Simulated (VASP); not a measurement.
Wanted: the native input for a VASP 6.6.1 run.

* Task: single point
* Functional: LDA
* Potentials or basis: VASP PAW LDA potentials, release 64 (B, N)
* Cutoff: 520 eV
* k mesh: 12 × 12 × 1
* Occupations: gaussian, width 0.02 eV
* Spin: no spin polarisation
* Dipole correction: yes
* Further INCAR settings: ALGO = Normal; EDIFF = 1e-06; NBANDS = 11; NELMDL = -8

The structure of BN lies in POSCAR:

```
BN
1.0
    2.3970000000      0.0000000000      0.0000000000
   -1.1985000000      2.0758628929      0.0000000000
    0.0000000000      0.0000000000     28.0000000000
B N
1 1
Direct
    0.3333333333      0.6666666667      0.5051071429
    0.6666666667      0.3333333333      0.4948928571
```

These files were run (other wordings do the same):

INCAR

```
  PREC = Accurate
  ENCUT = 520
  EDIFF = 1E-6
  ISMEAR = 0
  SIGMA = 0.02
  LREAL = False
  LASPH = True
  NELM = 120
  ALGO = Normal
  ISIF = 2
  LWAVE = False
  LCHARG = False
  LDIPOL = True
  IDIPOL = 3
  DIPOL = 0.5 0.5 0.500
  GGA = CA
  NBANDS = 11
  GGA_COMPAT = False
  NELMDL = -8
```

KPOINTS

```
regular mesh
0
Gamma
  12 12 1
```

Potentials or basis: VASP PAW LDA potentials, release 64 (B, N).

The run is started by

```bash
$ cat potpaw_LDA.64/B/POTCAR potpaw_LDA.64/N/POTCAR > POTCAR
$ mpirun -np 1 vasp_std > vasp.out
```

It gave:

| Property | Result |
| --- | --- |
| Largest force | 4.136 eV/Å |
| Band gap on the k mesh | 3.44 eV (least direct gap 3.94 eV) |

Run time: 52 s on 1 thread of Intel(R) Xeon(R) Platinum 8488C (Sapphire Rapids), on a shared host, peak memory 0.2 GiB.
